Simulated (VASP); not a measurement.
# Si16HC16 (a cell with a defect) in VASP: notebook, part 2 of 2

VASP 6.6.1.

### Step 4. Single point, PBE, collinear spin

INCAR

```
ALGO = Normal
EDIFF = 1E-6
ENCUT = 520
GGA = PE
GGA_COMPAT = False
ISIF = 2
ISMEAR = -1
ISPIN = 2
LASPH = True
LCHARG = True
LELF = True
LORBIT = 11
LREAL = Auto
LVHAR = True
LWAVE = False
MAGMOM = 0 0 0 0 0 0 0.01 0 0 0 0 0.01 0 0 0 0 0.01 0.02 0.01 0.02 0.01 0.01 0.08 0.02 0.02 0.02 0.02 0.02 0 0.01 0.01 0.02 0.09
NBANDS = 90
NELM = 200
NUPDOWN = 1.0
PREC = Accurate
SIGMA = 0.01
```

KPOINTS

```
k-points
0
Gamma
  1 1 1
```

POSCAR

```
Si16HC16
1.0
   -4.3797050000      4.3797050000     -4.3797050000
    4.3797050000      4.3797050000      4.3797050000
    4.3797050000     -4.3797050000     -4.3797050000
Si C H
16 16 1
Direct
   -0.0004131557     -0.0010810089      0.7465694607
   -0.0004158956      0.2510666814      0.4901310705
   -0.0004128132      0.4953779992      0.2479401010
   -0.0004139548      0.7496663588     -0.0047271449
    0.2517185518      0.0018030895      0.5001505809
    0.2439361783      0.2510705630      0.2479428409
    0.2517399003      0.5032249889     -0.0012812507
    0.2488466689      0.7524746530      0.7494114330
    0.4981933715     -0.0010626286      0.2480221841
    0.4981900607      0.2510801527     -0.0047173269
    0.5009765498      0.5003293601      0.7494124604
    0.5009821438      0.7524749955      0.4966808267
    0.7552371678      0.0067200873      0.0035940777
    0.7474315051      0.2510715904      0.7465660358
    0.7503237090      0.5032140293      0.5001511517
    0.7474513694      0.7496721811      0.2480177318
   -0.0004133840     -0.0035296898     -0.0045652618
   -0.0004141831      0.2510616583      0.7499082701
   -0.0004150965      0.5062675454      0.5054524220
   -0.0004153248      0.7504054497      0.2504407260
    0.2495249109      0.0010233566      0.7501417333
    0.2547744654      0.2510638274      0.5054295894
    0.2541920061      0.5056659067      0.2500128433
    0.2496428412      0.7510575484      0.0001868847
    0.4996000872      0.0011396886      0.5001920221
    0.4989393121      0.2510702205      0.2504199484
    0.4995718890      0.5011264457      0.0001795783
    0.5002316366      0.7517166111      0.7510663389
    0.7443934009     -0.0041257345      0.2502360319
    0.7449807693      0.2510617724     -0.0045924326
    0.7495282216      0.5010021223      0.7501299745
    0.7496502618      0.7510872308      0.5002034384
   -0.0004103016      0.2510970488      0.2498291552
```

Potentials or basis: VASP PAW PBE potentials, release 64 (Si, C, H).

On the command line:

```sh
> cat potpaw_PBE.64/Si/POTCAR potpaw_PBE.64/C/POTCAR potpaw_PBE.64/H/POTCAR > POTCAR
> mpirun -np 1 vasp_gam > vasp.out
```

OUTCAR:

```text
EDIFF = 1E-6
   ENCUT = 520
   GGA = PE
   ISIF = 2
   ISMEAR = -1
   ISPIN = 2
   LASPH = True
   LORBIT = 11
   LREAL = Auto
   NELM = 200
   NUPDOWN = 1.0
   PREC = Accurate

 ion  position               nearest neighbor table
   1  1.000  0.999  0.747-  32 1.88  21 1.88  17 1.89  18 1.90   8 3.07  15 3.07   4 3.08   5 3.09
                            16 3.09  10 3.09  12 3.09   6 3.11  13 3.11   7 3.12  14 3.12
   2  1.000  0.251  0.490-  33 1.82  22 1.90  29 1.90  19 1.90  18 1.97   3 3.01  13 3.01   6 3.01
                             9 3.11  11 3.11  16 3.11   5 3.11  15 3.11   8 3.11
   3  1.000  0.495  0.248-  33 1.86  23 1.90  30 1.90  19 1.93  20 1.93   2 3.01   6 3.03  13 3.03
[... 475 lines left out ...]
      1.09596     -1.08016     -3.28507        -0.000219     -0.000979     -0.003223
      1.11716      1.08207     -1.05467        -0.002803     -0.001549     -0.003151
[... 25 lines left out ...]
      2.19704      4.38204     -2.18445         0.006278      0.003994      0.007282
     -2.18400      4.38346     -4.37236        -0.004625     -0.000170     -0.001251
 -----------------------------------------------------------------------------------
    total drift:                                0.114699      0.003247      0.043648

  FREE ENERGIE OF THE ION-ELECTRON SYSTEM (eV)
  ---------------------------------------------------
  free  energy   TOTEN  =      -238.7860471512 eV

  energy  without entropy=     -238.7860224015  energy(sigma->0) =     -238.78603478

 total charge

# of ion       s       p       d       tot
------------------------------------------
    1        0.702   0.972   0.000   1.674
    2        0.695   0.946   0.000   1.641
    3        0.696   0.946   0.000   1.642
    4        0.702   0.971   0.000   1.673
    5        0.702   0.972   0.000   1.674
    6        0.696   0.946   0.000   1.642
[... 25 lines left out ...]
   32        0.829   1.721   0.000   2.549
   33        0.579   0.024   0.000   0.603
--------------------------------------------------
tot         25.063  42.754   0.000  67.817

 magnetization (x)

# of ion       s       p       d       tot
------------------------------------------
    1       -0.001   0.000   0.000  -0.001
    2       -0.001   0.001   0.000  -0.000
    3       -0.001   0.001   0.000  -0.000
    4       -0.001   0.001   0.000  -0.000
    5       -0.001   0.000   0.000  -0.001
    6       -0.001   0.001   0.000  -0.000
[... 25 lines left out ...]
   32        0.001   0.033   0.000   0.034
   33        0.000  -0.000   0.000   0.000
--------------------------------------------------
tot          0.007   0.560   0.000   0.566
```

OSZICAR:

```text
N       E                     dE             d eps       ncg     rms          rms(c)
DAV:   1     0.846191821519E+03    0.84619E+03   -0.66164E+04   360   0.136E+03
DAV:   2    -0.156720988817E+03   -0.10029E+04   -0.91518E+03   536   0.269E+02
DAV:   3    -0.264407666991E+03   -0.10769E+03   -0.10591E+03   436   0.845E+01
DAV:   4    -0.267637154476E+03   -0.32295E+01   -0.32109E+01   440   0.159E+01
DAV:   5    -0.267707882601E+03   -0.70728E-01   -0.70675E-01   440   0.249E+00    0.351E+01
DAV:   6    -0.239353430733E+03    0.28354E+02   -0.96848E+01   416   0.226E+01    0.157E+01
DAV:   7    -0.238864465907E+03    0.48896E+00   -0.88918E+00   448   0.769E+00    0.732E+00
DAV:   8    -0.238760989821E+03    0.10348E+00   -0.72210E-01   424   0.252E+00    0.278E+00
DAV:   9    -0.238779185188E+03   -0.18195E-01   -0.11420E-01   408   0.120E+00    0.894E-01
DAV:  10    -0.238784415553E+03   -0.52304E-02   -0.12908E-02   416   0.411E-01    0.362E-01
DAV:  11    -0.238785355445E+03   -0.93989E-03   -0.19304E-03   400   0.143E-01    0.187E-01
DAV:  12    -0.238785929756E+03   -0.57431E-03   -0.85997E-04   440   0.990E-02    0.755E-02
DAV:  13    -0.238786026988E+03   -0.97232E-04   -0.16787E-04   416   0.452E-02    0.338E-02
DAV:  14    -0.238786044107E+03   -0.17119E-04   -0.49066E-05   440   0.233E-02    0.135E-02
DAV:  15    -0.238786046406E+03   -0.22988E-05   -0.74919E-06   408   0.957E-03    0.594E-03
DAV:  16    -0.238786047151E+03   -0.74555E-06   -0.17565E-06   280   0.435E-03
   1 F= -.23878605E+03 E0= -.23878603E+03  d E =-.247498E-04  mag=     1.0000
```

It took 4.2 min on 1 thread of Intel Xeon 8481C, shared host; peak memory 0.54 GiB.

What came out:

```
Free energy                                           : -238.7860 eV
Pressure                                              : 2.1 GPa
Largest force                                         : 0.014 eV/Å
Net moment                                            : 1.00 μB per cell
Site moments                                          : Si -0.00; C +0.04, +0.05, +0.03 (each value once); H +0.00 μB
Valence electrons inside the program's atomic spheres : Si 1.67, 1.64 (each value once); C 2.54, 2.51, 2.55 (each value once); H 0.60
```

Forces in eV/Å, atoms in the order of the input:
```
Si  -0.002 -0.004 -0.007
Si  -0.004 -0.001 -0.003
Si   0.002  0.001  0.000
Si  -0.003  0.001 -0.001
Si   0.000 -0.001 -0.003
Si  -0.003 -0.002 -0.003
Si  -0.001 -0.001 -0.003
Si  -0.003 -0.004 -0.004
Si  -0.007 -0.002 -0.007
Si  -0.008  0.004 -0.004
Si  -0.007 -0.003 -0.003
Si  -0.007 -0.001  0.002
Si  -0.003 -0.002 -0.002
Si  -0.001 -0.002 -0.003
Si  -0.004 -0.001 -0.007
Si   0.000 -0.001 -0.005
C    0.011 -0.002 -0.001
C    0.006  0.004  0.008
C   -0.011  0.001 -0.004
C    0.004 -0.001  0.003
C    0.006  0.002  0.008
C    0.001  0.002  0.014
C    0.000 -0.014  0.001
C    0.006  0.003  0.007
C    0.008  0.003  0.007
C    0.002 -0.001  0.001
C    0.008  0.003  0.007
C    0.009  0.002  0.001
C    0.000  0.012  0.001
C   -0.003  0.001 -0.014
C    0.006  0.002  0.007
C    0.006  0.004  0.007
H   -0.005  0.000 -0.001
```

Caveat: the k points lie up to 1.01 Å⁻¹ apart, too coarse for converged energies, forces and pressures; the total moment is fixed, so each spin has its own Fermi level and the state may be an excited one.
